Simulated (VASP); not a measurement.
# Al (P6/mmm) in VASP: a series of runs

Al is run at these levels: r2SCAN; tasks: single point, relaxation of cell and atoms.

All numbers are computed with VASP 6.6.1; they aren't measurements. Logs are shortened: lines on timing, memory, paths and dates and some standing lists are left out, and cuts for length are marked.

## (1) The cell of the first run

Symmetry: P6/mmm, No. 191, hexagonal system. The conventional cell has a = 4.634 Å, b = 4.634 Å, c = 2.874 Å, α = 90.00°, β = 90.00°, γ = 120.00°. Al (site symmetry 6/mmm) has 14 Al at 2.87 to 3.04 Å within 3.8 Å. Within 3.5 Å of Al (site symmetry -6m2) lie 11 Al at 2.68 to 3.04 Å.

This isn't the form of Al at room conditions, which is fcc.

## (2) Single point, r2SCAN (17.82 Å³/atom)

POSCAR

```
Al
1.0
    4.6343399980      0.0000000000      0.0000000000
   -2.3171699990      4.0134561681      0.0000000000
    0.0000000000      0.0000000000      2.8741356700
Al
3
Direct
    1.0000000000      1.0000000000      0.0000000000
    0.3333333333      0.6666666667      0.5000000000
    0.6666666667      0.3333333333      0.5000000000
```

INCAR.step1

```
PREC = Accurate
ENCUT = 520
ISMEAR = -1
SIGMA = 0.1
LREAL = False
LASPH = True
NELM = 100
NBANDS = 12
GGA = PE
ALGO = Normal
EDIFF = 1E-4
LWAVE = True
LCHARG = False
```

INCAR.step2

```
PREC = Accurate
ENCUT = 520
EDIFF = 1E-7
ISMEAR = -1
SIGMA = 0.1
LREAL = False
LASPH = True
NELM = 100
ALGO = Normal
ISIF = 2
LWAVE = False
LCHARG = False
METAGGA = R2SCAN
LMIXTAU = True
NBANDS = 12
ISTART = 1
```

KPOINTS

```
regular mesh
0
Gamma
  9 9 13
```

Potentials or basis: VASP PAW PBE potentials, release 64 (Al).

Command:

```bash
> cat potpaw_PBE.64/Al/POTCAR > POTCAR
> cp INCAR.step1 INCAR
> mpirun -np 1 vasp_std > vasp.out
> cp INCAR.step2 INCAR
> mpirun -np 1 vasp_std > vasp.out
```

OUTCAR:

```text
PREC = Accurate
   ENCUT = 520
   EDIFF = 1E-7
   ISMEAR = -1
   LREAL = False
   LASPH = True
   NELM = 100
   ISIF = 2
   METAGGA = R2SCAN
   ISTART = 1

 ion  position               nearest neighbor table
   1  0.000  0.000  0.000-   2 3.04   3 3.04   2 3.04   3 3.04   3 3.04   3 3.04   2 3.04   2 3.04
                             3 3.04   3 3.04   2 3.04   2 3.04
   2  0.333  0.667  0.500-   3 2.68   3 2.68   3 2.68   1 3.04   1 3.04   1 3.04   1 3.04   1 3.04
                             1 3.04
   3  0.667  0.333  0.500-   2 2.68   2 2.68   2 2.68   1 3.04   1 3.04   1 3.04   1 3.04   1 3.04
                             1 3.04

  LATTYP: Found a hexagonal cell.
 ALAT       =     4.6343399980
 C/A-ratio  =     0.6201823067

  Lattice vectors:

 A1 = (   4.6343399980,   0.0000000000,   0.0000000000)
 A2 = (  -2.3171699990,   4.0134561681,   0.0000000000)
 A3 = (   0.0000000000,   0.0000000000,   2.8741356700)

Analysis of symmetry for initial positions (statically):
=====================================================================
 Subroutine PRICEL returns:
 Original cell was already a primitive cell.

 Routine SETGRP: Setting up the symmetry group for a
 hexagonal supercell.

 Subroutine GETGRP returns: Found 24 space group operations
 (whereof 24 operations were pure point group operations)
 out of a pool of 24 trial point group operations.

The static configuration has the point symmetry D_6h.

Analysis of symmetry for dynamics (positions and initial velocities):
=====================================================================
 Subroutine PRICEL returns:
 Original cell was already a primitive cell.

 Routine SETGRP: Setting up the symmetry group for a
 hexagonal supercell.

 Subroutine GETGRP returns: Found 24 space group operations
 (whereof 24 operations were pure point group operations)
 out of a pool of 24 trial point group operations.

The dynamic configuration has the point symmetry D_6h.

 Subroutine INISYM returns: Found 24 space group operations
 (whereof 24 operations are pure point group operations),
 and found     1 'primitive' translations

----------------------------------------------------------------------------------------

                                     Primitive cell

  volume of cell :      53.4581

  direct lattice vectors                    reciprocal lattice vectors
     4.634339998  0.000000000  0.000000000     0.215780456  0.124580905  0.000000000
    -2.317169999  4.013456168  0.000000000     0.000000000  0.249161809  0.000000000
     0.000000000  0.000000000  2.874135670     0.000000000  0.000000000  0.347930688

  length of vectors
     4.634339998  4.634339998  2.874135670     0.249161809  0.249161809  0.347930688

  position of ions in fractional coordinates (direct lattice)
     0.000000000  0.000000000  0.000000000
     0.333333333  0.666666667  0.500000000
     0.666666667  0.333333333  0.500000000

  ion indices of the primitive-cell ions
   primitive index   ion index
                 1           1
                 2           2
                 3           3

----------------------------------------------------------------------------------------

 KPOINTS: regular mesh

Automatic generation of k-mesh.
 Grid dimensions read from file:
 generate k-points for:    9    9   13

 Generating k-lattice:

  Cartesian coordinates                     Fractional coordinates (reciprocal lattice)
     0.023975606  0.013842323  0.000000000     0.111111111  0.000000000  0.000000000
     0.000000000  0.027684645  0.000000000     0.000000000  0.111111111  0.000000000
     0.000000000  0.000000000  0.026763899     0.000000000  0.000000000  0.076923077

  Length of vectors
     0.027684645  0.027684645  0.026763899

  Shift w.r.t. Gamma in fractional coordinates (k-lattice)
     0.000000000  0.000000000  0.000000000

 Subroutine IBZKPT returns following result:
 ===========================================

 Found     84 irreducible k-points:

 Following reciprocal coordinates:
            Coordinates               Weight
  0.000000  0.000000  0.000000      1.000000
  0.111111  0.000000  0.000000      6.000000
  0.222222  0.000000  0.000000      6.000000
  0.333333 -0.000000  0.000000      6.000000
  0.444444  0.000000  0.000000      6.000000
  0.111111  0.111111  0.000000      6.000000
[... 16 lines left out ...]
  0.333333  0.222222  0.076923     24.000000
  0.333333  0.333333  0.076923      4.000000
 [... further k-points ...]
   k-points           NKPTS =     84   k-points in BZ     NKDIM =     84   number of bands    NBANDS=     12
   number of dos      NEDOS =    301   number of ions     NIONS =      3
   total plane-waves  NPLWV =  31104
   dimension x,y,z NGX =    36 NGY =   36 NGZ =   24
   dimension x,y,z NGXF=    72 NGYF=   72 NGZF=   48
   ions per type =               3
   NGX,Y,Z   is equivalent  to a cutoff of  12.91, 12.91, 13.88 a.u.
   NGXF,Y,Z  is equivalent  to a cutoff of  25.83, 25.83, 27.76 a.u.
 SYSTEM =  unknown system
   PREC   = accura    normal or accurate (medium, high low for compatibility)
   ISTART =      1    job   : 0-new  1-cont  2-samecut
   ICHARG =      0    charge: 1-file 2-atom 10-const
   ISPIN  =      1    spin polarized calculation?
   LNONCOLLINEAR =      F non collinear calculations
   LSORBIT =      F    spin-orbit coupling
   LASPH  =      T    aspherical Exc in radial PAW
   ENCUT  =  520.0 eV  38.22 Ry    6.18 a.u.   8.62  8.62  5.34*2*pi/ulx,y,z
   NELM   =    100;   NELMIN=  2; NELMDL=  0     # of ELM steps
   EDIFF  = 0.1E-06   stopping-criterion for ELM
   LREAL  =      F    real-space projection
   EDIFFG = 0.1E-05   stopping-criterion for IOM
   NSW    =      0    number of steps for IOM
   IBRION =     -1    ionic relax: 0-MD 1-quasi-New 2-CG
   NFREE  =      0    steps in history (QN), initial steepest desc. (CG)
   ISIF   =      2    stress and relaxation
   ISYM   =      2    0-nonsym 1-usesym 2-fastsym
   POTIM  = 0.5000    time-step for ionic-motion
   TEBEG  =    0.0;   TEEND  =   0.0 temperature during run
   PSTRESS=    0.0 pullay stress
   NELECT =       9.0000    total number of electrons
   NUPDOWN=      -1.0000    fix difference up-down
   EMIN   =  10.00;   EMAX   =-10.00  energy-range for DOS
   EFERMI =   0.00;   METHOD = LEGACY
   ISMEAR =    -1;   SIGMA  =   0.10  broadening in eV -4-tet -1-fermi 0-gaus
   EFERMI_NEDOS =   21; number of points for ismear=-14 and -15
   IALGO  =     38    algorithm
   IMIX   =      4    mixing-type and parameters
     AMIX     =   0.40;   BMIX     =  1.00
     AMIX_MAG =   1.60;   BMIX_MAG =  1.00
  volume/ion in A,a.u.               =      17.82       120.25
  Fermi-wavevector in a.u.,A,eV,Ry     =   0.903964  1.708244 11.118012  0.817151
  Thomas-Fermi vector in A             =   2.027353
   LORBIT       =      0    0 simple, 1 ext, 2 COOP (PROOUT), +10 PAW based schemes
   METAGGA = R2SCAN    functional components
   LHFCALC =     F    Hartree Fock is set to
   AEXX    =    0.0000 exact exchange contribution
   IVDW    =     0    specifies the selected vdW correction
   LEPSILON=     F    determine dielectric tensor
   LRPA    =     F    only Hartree local field effects (RPA)
 non-spin polarized calculation
  energy-cutoff  :      520.00
  volume of cell :       53.46
 maximum number of plane-waves:      1456
 NGX is ok and might be reduce to    36
   NGX = 17   NGY = 17   NGZ = 11

 number of electron       9.0000000 magnetization

 Free energy of the ion-electron system (eV)
  ---------------------------------------------------
  ext. energy  EPLUGINS =         0.00000000
  ---------------------------------------------------
  free energy    TOTEN  =       -19.71590200 eV

  energy without entropy =      -19.67058833  energy(sigma->0) =      -19.69324517

 E-fermi :   7.2220     XC(G=0): -10.6365

 val. band max:        7.2094115146   @ k =   0.4444   0.1111   0.3077
 cond. band min:       7.2223034608   @ k =   0.3333  -0.0000   0.3846
 fundamental gap:      0.0128919462
 Fermi energy:         7.2219924522

 k-point     1 :       0.0000    0.0000    0.0000
  band No.  band energies     occupation
      1      -4.0903      2.00000
      2       5.0778      2.00000
      3       5.0778      2.00000
      4       5.1867      2.00000
      5       5.1867      2.00000
      6       6.0880      1.99998
      7       6.2094      1.99992
      8      13.6632      0.00000
      9      14.7115      0.00000
     10      21.3019      0.00000
     11      21.5440      0.00000
     12      21.5537      0.00000

 k-point     2 :       0.1111    0.0000    0.0000
  band No.  band energies     occupation
      1      -3.9692      2.00000
      2       3.4467      2.00000
      3       4.2241      2.00000
      4       4.7919      2.00000
      5       6.2670      1.99986
      6       7.0241      1.75717
      7       7.7165      0.01414
      8      13.7672      0.00000
      9      14.8002      0.00000
     10      19.9066      0.00000
     11      19.9470      0.00000
     12      20.3336      0.00000

 k-point     3 :       0.2222    0.0000    0.0000
  band No.  band energies     occupation
      1      -3.6065      2.00000
      2       1.7283      2.00000
      3       3.5450      2.00000
      4       4.1266      2.00000
      5       7.6256      0.03472
      6       8.3479      0.00003
      7      10.0185      0.00000
      8      14.0791      0.00000
      9      15.0235      0.00000
     10      17.5875      0.00000
     11      17.9559      0.00000
     12      18.7749      0.00000
[... 286 lines left out ...]
 k-point    23 :       0.3333    0.2222    0.0769
  band No.  band energies     occupation
      1      -1.6948      2.00000
      2      -0.6253      2.00000
      3       0.4357      2.00000
      4       6.7094      1.98818
      5       8.7344      0.00000
      6      10.7276      0.00000
      7      13.5482      0.00000
      8      14.0005      0.00000
      9      14.5998      0.00000
     10      15.6202      0.00000
     11      16.1927      0.00000
     12      16.9888      0.00000

 k-point    24 :       0.3333    0.3333    0.0769
  band No.  band energies     occupation
      1      -0.7715      2.00000
      2      -0.7298      2.00000
      3      -0.7298      2.00000
      4       8.4766      0.00001
      5       8.7014      0.00000
      6       8.7014      0.00000
      7      14.1896      0.00000
      8      14.1896      0.00000
      9      14.4584      0.00000
     10      17.1486      0.00000
     11      17.1486      0.00000
     12      17.3822      0.00000

 [... further k-points ...]

------------------------ aborting loop because EDIFF is reached ----------------------------------------

  FORCE on cell =-STRESS in cart. coord.  units (eV):
  Direction    XX          YY          ZZ          XY          YZ          ZX
  --------------------------------------------------------------------------------------
  -------------------------------------------------------------------------------------
  Total       -1.5959708     -1.5959708     -2.3496128      0.0000000     -0.0000000      0.0000000
  in kB      -47.8323631    -47.8323631    -70.4195416      0.0000000     -0.0000000      0.0000000
  external PRESSURE =     -55.3614226 kB  Pullay stress =       0.0000000 kB

 VOLUME and BASIS-vectors are now :
 -----------------------------------------------------------------------------
  energy-cutoff  :      520.00
  volume of cell :       53.46
      direct lattice vectors                 reciprocal lattice vectors
     4.634339998  0.000000000  0.000000000     0.215780456  0.124580905  0.000000000
    -2.317169999  4.013456168  0.000000000     0.000000000  0.249161809  0.000000000
     0.000000000  0.000000000  2.874135670     0.000000000  0.000000000  0.347930688

 POSITION                                       TOTAL-FORCE (eV/Angst)
 -----------------------------------------------------------------------------------
      0.00000      0.00000      0.00000        -0.000000      0.000000     -0.000000
     -0.00000      2.67564      1.43707        -0.000000      0.000000     -0.000000
      2.31717      1.33782      1.43707         0.000000     -0.000000      0.000000
 -----------------------------------------------------------------------------------
    total drift:                                0.000000     -0.000000     -0.000000

  FREE ENERGIE OF THE ION-ELECTRON SYSTEM (eV)
  ---------------------------------------------------
  free  energy   TOTEN  =       -19.7159020028 eV

  energy  without entropy=      -19.6705883311  energy(sigma->0) =      -19.69324517
```

It took 3.5 min on 1 thread of Intel Xeon 8259CL, shared host; peak memory 0.19 GiB.

Results:

- Free energy: -19.7159 eV
- Pressure: -5.5 GPa
- Band gap on the k mesh: zero (an odd number of electrons rules out a gap without spin polarisation)

Levels at points of the mesh, in eV from the Fermi level:
```csv
k point,band 1,band 2,band 3,band 4,band 5,band 6,band 7,band 8,band 9
"(0.00, 0.00, 0.00)",-11.31,-2.14,-2.14,-2.04,-2.04,-1.13,-1.01,6.44,7.49
```

Caveat: the cell stands under tension; the PAW data sets were made with another functional, which shifts forces and pressure a little.

## (3) Single point, r2SCAN (18.48 Å³/atom)

This run uses another cell than the first one, of 18.48 Å³/atom.

POSCAR

```
Al
1.0
    4.6908619100      0.0000000000      0.0000000000
   -2.3454309550      4.0624055797      0.0000000000
    0.0000000000      0.0000000000      2.9091895597
Al
3
Direct
    1.0000000000      1.0000000000      0.0000000000
    0.3333333333      0.6666666667      0.5000000000
    0.6666666667      0.3333333333      0.5000000000
```

INCAR.step1

```
SYSTEM = Al
PREC     = Accurate       ! precision mode
ENCUT    = 520            ! plane-wave cutoff, eV
ISMEAR   = -1             ! smearing method
SIGMA    = 0.1            ! smearing width, eV
LREAL    = .FALSE.        ! projectors in reciprocal space
LASPH    = .TRUE.         ! aspherical terms in the spheres
NELM     = 60             ! most SCF steps
NBANDS   = 12             ! bands
GGA      = PE             ! functional
ALGO     = Normal         ! electronic algorithm
EDIFF    = 1E-4           ! SCF threshold, eV
LWAVE    = .TRUE.         ! write WAVECAR
LCHARG   = .FALSE.        ! write CHGCAR
```

INCAR.step2

```
SYSTEM = Al
PREC     = Accurate       ! precision mode
ENCUT    = 520            ! plane-wave cutoff, eV
EDIFF    = 1E-6           ! SCF threshold, eV
ISMEAR   = -1             ! smearing method
SIGMA    = 0.1            ! smearing width, eV
LREAL    = .FALSE.        ! projectors in reciprocal space
LASPH    = .TRUE.         ! aspherical terms in the spheres
NELM     = 60             ! most SCF steps
ALGO     = Normal         ! electronic algorithm
ISIF     = 2              ! what is computed and relaxed
LWAVE    = .FALSE.        ! write WAVECAR
LCHARG   = .FALSE.        ! write CHGCAR
METAGGA  = R2SCAN         ! meta-GGA
LMIXTAU  = .TRUE.       
NBANDS   = 12             ! bands
ISTART   = 1
```

KPOINTS

```
Automatic mesh
0
G
  9 9 13
  0 0 0
```

Potentials or basis: VASP PAW PBE potentials, release 64 (Al).

Command:

```bash
> cat potpaw_PBE.64/Al/POTCAR > POTCAR
> cp INCAR.step1 INCAR
> mpirun -np 1 vasp_std > vasp.out
> cp INCAR.step2 INCAR
> mpirun -np 1 vasp_std > vasp.out
```

Wall time 3.2 min (1 thread of Intel Xeon 8259CL, shared host); peak memory 0.19 GiB.

Results (log left out):

| Item | Value |
| --- | --- |
| Free energy | -19.6357 eV |
| Pressure | -7.3 GPa |
| Band gap on the k mesh | zero (an odd number of electrons rules out a gap without spin polarisation) |

Stress tensor (GPa, compression positive):
```
-6.71  0.00  0.00
 0.00 -6.71  0.00
 0.00  0.00 -8.60
```

Levels at points of the mesh, in eV from the Fermi level:
| k point | band 2 | band 3 | band 4 | band 5 | band 6 | band 7 |
| --- | --- | --- | --- | --- | --- | --- |
| (0.00, 0.00, 0.00) | -2.05 | -2.05 | -1.94 | -1.94 | -1.21 | -1.09 |

Caveat: the cell stands under tension; the PAW data sets were made with another functional, which shifts forces and pressure a little.

(Part 1 of 2 ends here.)

The gap in the log of VASP goes by the Fermi energy; the results here count the filled bands.